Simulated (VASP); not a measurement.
# TePb in VASP: further runs

Runs on TePb. Level: PBEsol. Tasks: single point.

Everything below comes from runs of VASP 6.6.1. Logs are shortened: lines on timing, memory, paths and dates and some standing lists are left out, and cuts for length are marked.

**1. The cell of the first run**

It takes space group P4mm (No. 99, tetragonal). Conventional cell: a = 4.002 Å, b = 4.002 Å, c = 4.002 Å, α = 90.00°, β = 90.00°, γ = 90.00°. Within 4.5 Å of Te (site symmetry 4mm) lie 8 Pb at 3.41 to 3.52 Å and 6 Te at 4.00 Å. Within 4.5 Å of Pb (site symmetry 4mm) lie 8 Te at 3.41 to 3.52 Å and 6 Pb at 4.00 Å.

**2. Single point, PBEsol (one atom moved)**

Input file INCAR:

```
  ALGO = Normal
  EDIFF = 1E-6
  ENCUT = 500
  GGA = PS
  GGA_COMPAT = False
  ISIF = 2
  ISMEAR = 0
  LASPH = True
  LCHARG = True
  LELF = True
  LREAL = False
  LVHAR = True
  LWAVE = False
  NBANDS = 17
  NELM = 120
  PREC = Accurate
  SIGMA = 0.1
```

Input file KPOINTS:

```
k-points
0
Gamma
  10 10 10
```

Input file POSCAR:

```
TePb
1.0
    4.0022870000      0.0000000000      0.0000000000
    0.0000000000      4.0022870000      0.0000000000
    0.0000000000      0.0000000000      4.0022870000
Te Pb
1 1
Direct
    0.5000000000      0.5224871430      0.5000000000
    0.0000000000      0.0000000000      0.0000000000
```

Potentials or basis: VASP PAW PBE potentials, release 64 (Te, Pb_d).

On the command line:

```sh
cat potpaw_PBE.64/Te/POTCAR potpaw_PBE.64/Pb_d/POTCAR > POTCAR
mpirun -np 1 vasp_std > vasp.out
```

OUTCAR:

```text
EDIFF = 1E-6
   ENCUT = 500
   GGA = PS
   ISIF = 2
   ISMEAR = 0
   LASPH = True
   LREAL = False
   NELM = 120
   PREC = Accurate

 ion  position               nearest neighbor table
   1  0.500  0.522  0.500-   2 3.41   2 3.41   2 3.41   2 3.41   2 3.52   2 3.52   2 3.52   2 3.52

   2  0.000  0.000  0.000-   1 3.41   1 3.41   1 3.41   1 3.41   1 3.52   1 3.52   1 3.52   1 3.52

  LATTYP: Found a simple cubic cell.
 ALAT       =     4.0022870000

  Lattice vectors:

 A1 = (   4.0022870000,   0.0000000000,   0.0000000000)
 A2 = (   0.0000000000,   4.0022870000,   0.0000000000)
 A3 = (   0.0000000000,   0.0000000000,   4.0022870000)

Analysis of symmetry for initial positions (statically):
=====================================================================
 Subroutine PRICEL returns:
 Original cell was already a primitive cell.

 Routine SETGRP: Setting up the symmetry group for a
 simple cubic supercell.

 Subroutine GETGRP returns: Found  8 space group operations
 (whereof  8 operations were pure point group operations)
 out of a pool of 48 trial point group operations.

The static configuration has the point symmetry C_4v.

Analysis of symmetry for dynamics (positions and initial velocities):
=====================================================================
 Subroutine PRICEL returns:
 Original cell was already a primitive cell.

 Routine SETGRP: Setting up the symmetry group for a
 simple cubic supercell.

 Subroutine GETGRP returns: Found  8 space group operations
 (whereof  8 operations were pure point group operations)
 out of a pool of 48 trial point group operations.

The dynamic configuration has the point symmetry C_4v.

 Subroutine INISYM returns: Found  8 space group operations
 (whereof  8 operations are pure point group operations),
 and found     1 'primitive' translations

----------------------------------------------------------------------------------------

                                     Primitive cell

  volume of cell :      64.1098

  direct lattice vectors                    reciprocal lattice vectors
     4.002287000  0.000000000  0.000000000     0.249857144  0.000000000  0.000000000
     0.000000000  4.002287000  0.000000000     0.000000000  0.249857144  0.000000000
     0.000000000  0.000000000  4.002287000     0.000000000  0.000000000  0.249857144

  length of vectors
     4.002287000  4.002287000  4.002287000     0.249857144  0.249857144  0.249857144

  position of ions in fractional coordinates (direct lattice)
     0.500000000  0.522487143  0.500000000
     0.000000000  0.000000000  0.000000000

  ion indices of the primitive-cell ions
   primitive index   ion index
                 1           1
                 2           2

----------------------------------------------------------------------------------------

 KPOINTS: k-points

Automatic generation of k-mesh.
 Grid dimensions read from file:
 generate k-points for:   10   10   10

 Generating k-lattice:

  Cartesian coordinates                     Fractional coordinates (reciprocal lattice)
     0.024985714  0.000000000  0.000000000     0.100000000  0.000000000  0.000000000
     0.000000000  0.024985714  0.000000000     0.000000000  0.100000000  0.000000000
     0.000000000  0.000000000  0.024985714     0.000000000  0.000000000  0.100000000

  Length of vectors
     0.024985714  0.024985714  0.024985714

  Shift w.r.t. Gamma in fractional coordinates (k-lattice)
     0.000000000  0.000000000  0.000000000

 Subroutine IBZKPT returns following result:
 ===========================================

 Found    126 irreducible k-points:

 Following reciprocal coordinates:
            Coordinates               Weight
  0.000000  0.000000  0.000000      1.000000
  0.100000  0.000000  0.000000      4.000000
  0.000000  0.100000  0.000000      2.000000
  0.200000  0.000000  0.000000      4.000000
  0.000000  0.200000  0.000000      2.000000
  0.300000  0.000000  0.000000      4.000000
[... 16 lines left out ...]
  0.500000  0.100000  0.000000      4.000000
  0.000000  0.500000  0.100000      4.000000
 [... further k-points ...]
   k-points           NKPTS =    126   k-points in BZ     NKDIM =    126   number of bands    NBANDS=     17
   number of dos      NEDOS =    301   number of ions     NIONS =      2
   total plane-waves  NPLWV =  27000
   dimension x,y,z NGX =    30 NGY =   30 NGZ =   30
   dimension x,y,z NGXF=    60 NGYF=   60 NGZF=   60
   ions per type =               1   1
   NGX,Y,Z   is equivalent  to a cutoff of  12.46, 12.46, 12.46 a.u.
   NGXF,Y,Z  is equivalent  to a cutoff of  24.92, 24.92, 24.92 a.u.
 SYSTEM =  unknown system
   PREC   = accura    normal or accurate (medium, high low for compatibility)
   ISTART =      0    job   : 0-new  1-cont  2-samecut
   ICHARG =      2    charge: 1-file 2-atom 10-const
   ISPIN  =      1    spin polarized calculation?
   LNONCOLLINEAR =      F non collinear calculations
   LSORBIT =      F    spin-orbit coupling
   LASPH  =      T    aspherical Exc in radial PAW
   ENCUT  =  500.0 eV  36.75 Ry    6.06 a.u.   7.30  7.30  7.30*2*pi/ulx,y,z
   NELM   =    120;   NELMIN=  2; NELMDL= -5     # of ELM steps
   EDIFF  = 0.1E-05   stopping-criterion for ELM
   LREAL  =      F    real-space projection
   EDIFFG = 0.1E-04   stopping-criterion for IOM
   NSW    =      0    number of steps for IOM
   IBRION =     -1    ionic relax: 0-MD 1-quasi-New 2-CG
   NFREE  =      0    steps in history (QN), initial steepest desc. (CG)
   ISIF   =      2    stress and relaxation
   ISYM   =      2    0-nonsym 1-usesym 2-fastsym
   POTIM  = 0.5000    time-step for ionic-motion
   TEBEG  =    0.0;   TEEND  =   0.0 temperature during run
   PSTRESS=    0.0 pullay stress
   NELECT =      20.0000    total number of electrons
   NUPDOWN=      -1.0000    fix difference up-down
   EMIN   =  10.00;   EMAX   =-10.00  energy-range for DOS
   EFERMI =   0.00;   METHOD = LEGACY
   ISMEAR =     0;   SIGMA  =   0.10  broadening in eV -4-tet -1-fermi 0-gaus
   EFERMI_NEDOS =   21; number of points for ismear=-14 and -15
   IALGO  =     38    algorithm
   IMIX   =      4    mixing-type and parameters
     AMIX     =   0.40;   BMIX     =  1.00
     AMIX_MAG =   1.60;   BMIX_MAG =  1.00
  volume/ion in A,a.u.               =      32.05       216.32
  Fermi-wavevector in a.u.,A,eV,Ry     =   1.110307  2.098177 16.773027  1.232783
  Thomas-Fermi vector in A             =   2.246857
   LORBIT       =      0    0 simple, 1 ext, 2 COOP (PROOUT), +10 PAW based schemes
   GGA     = PS    functional components
   LHFCALC =     F    Hartree Fock is set to
   AEXX    =    0.0000 exact exchange contribution
   IVDW    =     0    specifies the selected vdW correction
   LEPSILON=     F    determine dielectric tensor
   LRPA    =     F    only Hartree local field effects (RPA)
 non-spin polarized calculation
 Gauss-broadening in eV      SIGMA  =   0.10
  energy-cutoff  :      500.00
  volume of cell :       64.11
 maximum number of plane-waves:      1650
 NGX is ok and might be reduce to    30

 number of electron      20.0000009 magnetization

 Free energy of the ion-electron system (eV)
  ---------------------------------------------------
  ext. energy  EPLUGINS =         0.00000000
  ---------------------------------------------------
  free energy    TOTEN  =        -7.84165680 eV

  energy without entropy =       -7.83546942  energy(sigma->0) =       -7.83856311

 E-fermi :   6.1287     XC(G=0):  -9.8337

 val. band max:        6.1230090181   @ k =   0.4000   0.5000   0.4000
 cond. band min:       6.1495624990   @ k =   0.2000   0.1000   0.2000
 fundamental gap:      0.0265534808
 Fermi energy:         6.1286969207

 k-point     1 :       0.0000    0.0000    0.0000
  band No.  band energies     occupation
      1     -10.8090      2.00000
      2     -10.8086      2.00000
      3     -10.7261      2.00000
      4     -10.7261      2.00000
      5     -10.7257      2.00000
      6      -5.9715      2.00000
[... 9 lines left out ...]
     16      16.0955      0.00000
     17      17.2471      0.00000

 k-point     2 :       0.1000    0.0000    0.0000
  band No.  band energies     occupation
      1     -10.8086      2.00000
      2     -10.8020      2.00000
      3     -10.7286      2.00000
      4     -10.7282      2.00000
      5     -10.7259      2.00000
      6      -5.8918      2.00000
[... 9 lines left out ...]
     16      16.6871      0.00000
     17      16.7354      0.00000

 k-point     3 :       0.0000    0.1000    0.0000
  band No.  band energies     occupation
      1     -10.8083      2.00000
      2     -10.8023      2.00000
      3     -10.7285      2.00000
      4     -10.7285      2.00000
      5     -10.7256      2.00000
      6      -5.8923      2.00000
[... 9 lines left out ...]
     16      16.7244      0.00000
     17      16.7387      0.00000

 k-point     4 :       0.2000    0.0000    0.0000
  band No.  band energies     occupation
      1     -10.8077      2.00000
      2     -10.7843      2.00000
      3     -10.7351      2.00000
      4     -10.7348      2.00000
      5     -10.7254      2.00000
      6      -5.6582      2.00000
[... 9 lines left out ...]
     16      15.4699      0.00000
     17      16.5807      0.00000
[... 343 lines left out ...]
      1     -10.8007      2.00000
      2     -10.7538      2.00000
      3     -10.7490      2.00000
      4     -10.7425      2.00000
      5     -10.7265      2.00000
      6      -4.8051      2.00000
[... 9 lines left out ...]
     16      16.1644      0.00000
     17      16.3356      0.00000

 k-point    23 :       0.5000    0.1000    0.0000
  band No.  band energies     occupation
      1     -10.8003      2.00000
      2     -10.7567      2.00000
      3     -10.7512      2.00000
      4     -10.7358      2.00000
      5     -10.7263      2.00000
      6      -4.5779      2.00000
[... 9 lines left out ...]
     16      16.6650      0.00000
     17      17.0618      0.00000

 k-point    24 :       0.0000    0.5000    0.1000
  band No.  band energies     occupation
      1     -10.8000      2.00000
      2     -10.7565      2.00000
      3     -10.7514      2.00000
      4     -10.7362      2.00000
      5     -10.7260      2.00000
      6      -4.5957      2.00000
[... 9 lines left out ...]
     16      16.6211      0.00000
     17      16.9211      0.00000

 [... further k-points ...]

------------------------ aborting loop because EDIFF is reached ----------------------------------------

  FORCE on cell =-STRESS in cart. coord.  units (eV):
  Direction    XX          YY          ZZ          XY          YZ          ZX
  --------------------------------------------------------------------------------------
  -------------------------------------------------------------------------------------
  Total       -1.1351534     -1.1233173     -1.1351534      0.0000000      0.0000000     -0.0000000
  in kB      -28.3687672    -28.0729678    -28.3687672      0.0000000      0.0000000     -0.0000000
  external PRESSURE =     -28.2701674 kB  Pullay stress =       0.0000000 kB

 VOLUME and BASIS-vectors are now :
 -----------------------------------------------------------------------------
  energy-cutoff  :      500.00
  volume of cell :       64.11
      direct lattice vectors                 reciprocal lattice vectors
     4.002287000  0.000000000  0.000000000     0.249857144  0.000000000  0.000000000
     0.000000000  4.002287000  0.000000000     0.000000000  0.249857144  0.000000000
     0.000000000  0.000000000  4.002287000     0.000000000  0.000000000  0.249857144

 POSITION                                       TOTAL-FORCE (eV/Angst)
 -----------------------------------------------------------------------------------
      2.00114      2.09114      2.00114        -0.000000      0.043905      0.000000
      0.00000      0.00000      0.00000         0.000000     -0.043905     -0.000000
 -----------------------------------------------------------------------------------
    total drift:                               -0.000000     -0.000068     -0.000000

  FREE ENERGIE OF THE ION-ELECTRON SYSTEM (eV)
  ---------------------------------------------------
  free  energy   TOTEN  =        -7.8416568028 eV

  energy  without entropy=       -7.8354694168  energy(sigma->0) =       -7.83856311
```

It took 3.2 min on 1 thread of AMD EPYC 7R13, shared host; peak memory 0.24 GiB.

What came out:

* Free energy: -7.8417 eV
* Pressure: -2.8 GPa
* Largest force: 0.044 eV/Å
* Band gap on the k mesh: zero (bands 10 and 11 overlap by 1.29 eV)

Forces in eV/Å, atoms in the order of the input:
```
Te   0.000  0.044  0.000
Pb   0.000 -0.044  0.000
```

Caveat: the cell differs from its parent crystal (one atom moved); the PAW data sets were made with another functional, which shifts forces and pressure a little; spin-orbit coupling is left out, which moves the levels of the heavy elements.

**3. Single point, PBEsol (strained)**

Input file INCAR:

```
PREC = Accurate ; ENCUT = 500
EDIFF = 1E-6 ; ISMEAR = 0
SIGMA = 0.1 ; LREAL = F
LASPH = T ; NELM = 120
ALGO = Normal ; ISIF = 2
LWAVE = F ; LCHARG = T
GGA = PS ; LELF = T
LVHAR = T ; NBANDS = 17
GGA_COMPAT = F
```

Input file KPOINTS:

```
regular mesh
0
Gamma
  10 10 10
```

Input file POSCAR:

```
TePb
1.0
    3.8312292536      0.0065237278      0.0400228700
    0.0065237278      3.8441566406      0.0095654659
    0.0400228700      0.0095654659      3.8808976353
Te Pb
1 1
Direct
    0.5000000000      0.5000000000      0.5000000000
    0.0000000000      0.0000000000      0.0000000000
```

Potentials or basis: VASP PAW PBE potentials, release 64 (Te, Pb_d).

On the command line:

```sh
cat potpaw_PBE.64/Te/POTCAR potpaw_PBE.64/Pb_d/POTCAR > POTCAR
mpirun -np 1 vasp_std > vasp.out
```

OUTCAR:

```text
PREC = Accurate
   ENCUT = 500
   EDIFF = 1E-6
   ISMEAR = 0
   LREAL = F
   LASPH = T
   NELM = 120
   ISIF = 2
   GGA = PS

 ion  position               nearest neighbor table
   1  0.500  0.500  0.500-   2 3.31   2 3.31   2 3.31   2 3.31   2 3.35   2 3.35   2 3.37   2 3.37

   2  0.000  0.000  0.000-   1 3.31   1 3.31   1 3.31   1 3.31   1 3.35   1 3.35   1 3.37   1 3.37

  LATTYP: Found a triclinic cell.
 ALAT       =     8.6296220363
 B/A-ratio  =     0.9940636706
 C/A-ratio  =     1.3549431074
[... 673 lines left out ...]
------------------------ aborting loop because EDIFF is reached ----------------------------------------

  FORCE on cell =-STRESS in cart. coord.  units (eV):
  Direction    XX          YY          ZZ          XY          YZ          ZX
  --------------------------------------------------------------------------------------
  -------------------------------------------------------------------------------------
  Total        0.8445629      0.8328378      0.7489748     -0.0169991     -0.0339771     -0.1460633
  in kB       23.6767379     23.3480316     20.9969912     -0.4765574     -0.9525241     -4.0947835
  external PRESSURE =      22.6739202 kB  Pullay stress =       0.0000000 kB

 VOLUME and BASIS-vectors are now :
 -----------------------------------------------------------------------------
  energy-cutoff  :      500.00
  volume of cell :       57.15
      direct lattice vectors                 reciprocal lattice vectors
     3.831229254  0.006523728  0.040022870     0.261041687 -0.000436305 -0.002690992
     0.006523728  3.844156641  0.009565466    -0.000436305  0.260137406 -0.000636676
     0.040022870  0.009565466  3.880897635    -0.002690992 -0.000636676  0.257701667

 POSITION                                       TOTAL-FORCE (eV/Angst)
 -----------------------------------------------------------------------------------
      1.93889      1.93012      1.96524         0.000000     -0.000000      0.000000
      0.00000      0.00000      0.00000        -0.000000      0.000000      0.000000
 -----------------------------------------------------------------------------------
    total drift:                               -0.000000      0.000000     -0.000000

  FREE ENERGIE OF THE ION-ELECTRON SYSTEM (eV)
  ---------------------------------------------------
  free  energy   TOTEN  =        -7.8619394295 eV

  energy  without entropy=       -7.8560688600  energy(sigma->0) =       -7.85900414
```

OSZICAR:

```text
N       E                     dE             d eps       ncg     rms          rms(c)
DAV:   1     0.146580519937E+03    0.14658E+03   -0.91164E+03 17272   0.115E+03
DAV:   2     0.146520236091E+01   -0.14512E+03   -0.14071E+03 18184   0.297E+02
DAV:   3    -0.774155256939E+01   -0.92068E+01   -0.90672E+01 22807   0.802E+01
DAV:   4    -0.796716730979E+01   -0.22561E+00   -0.22518E+00 22349   0.134E+01
DAV:   5    -0.797549334318E+01   -0.83260E-02   -0.83257E-02 24769   0.235E+00    0.461E+00
DAV:   6    -0.786619770686E+01    0.10930E+00   -0.23894E-01 25317   0.416E+00    0.294E+00
DAV:   7    -0.786268397291E+01    0.35137E-02   -0.36035E-02 21846   0.110E+00    0.115E+00
DAV:   8    -0.786195536899E+01    0.72860E-03   -0.38080E-03 21894   0.600E-01    0.111E-01
DAV:   9    -0.786193774123E+01    0.17628E-04   -0.38102E-04 25157   0.145E-01    0.341E-02
DAV:  10    -0.786193919347E+01   -0.14522E-05   -0.21074E-05 20557   0.286E-02    0.290E-02
DAV:  11    -0.786193942954E+01   -0.23607E-06   -0.96513E-06 22856   0.392E-02
   1 F= -.78619394E+01 E0= -.78590041E+01  d E =-.587057E-02
```

Run time: 8.7 min. Hardware: 1 thread of AMD EPYC 7R13, shared host; peak memory 0.51 GiB.

Results:

- Free energy: -7.8619 eV
- Pressure: 2.3 GPa
- Band gap on the k mesh: zero (bands 10 and 11 overlap by 1.77 eV)

Levels at points of the mesh, in eV from the Fermi level:
| k point | band 8 | band 9 | band 10 | band 11 | band 12 | band 13 |
| --- | --- | --- | --- | --- | --- | --- |
| (0.00, 0.00, 0.00) | -1.91 | -1.73 | -1.63 | 3.85 | 3.94 | 5.94 |
| (0.50, 0.00, 0.00) | -0.51 | -0.12 | -0.03 | 0.36 | 2.42 | 2.59 |
| (0.00, 0.50, 0.00) | -0.46 | -0.17 | 0.02 | 0.39 | 2.38 | 2.66 |
| (0.50, 0.50, 0.00) | -4.99 | -4.98 | 0.28 | 3.77 | 4.05 | 4.16 |
| (0.00, 0.00, 0.50) | -0.39 | -0.07 | 0.00 | 0.48 | 2.52 | 2.59 |
| (0.50, 0.00, 0.50) | -5.03 | -4.97 | 0.36 | 4.00 | 4.12 | 4.24 |
| (0.00, 0.50, 0.50) | -5.02 | -5.00 | 0.39 | 3.95 | 4.22 | 4.35 |
| (0.50, 0.50, 0.50) | -2.83 | -2.79 | -2.73 | -1.38 | -1.33 | -1.26 |

Caveat: the cell differs from its parent crystal (strained); the PAW data sets were made with another functional, which shifts forces and pressure a little; spin-orbit coupling is left out, which moves the levels of the heavy elements.

The gap in the log of VASP goes by the Fermi energy; the results here count the filled bands.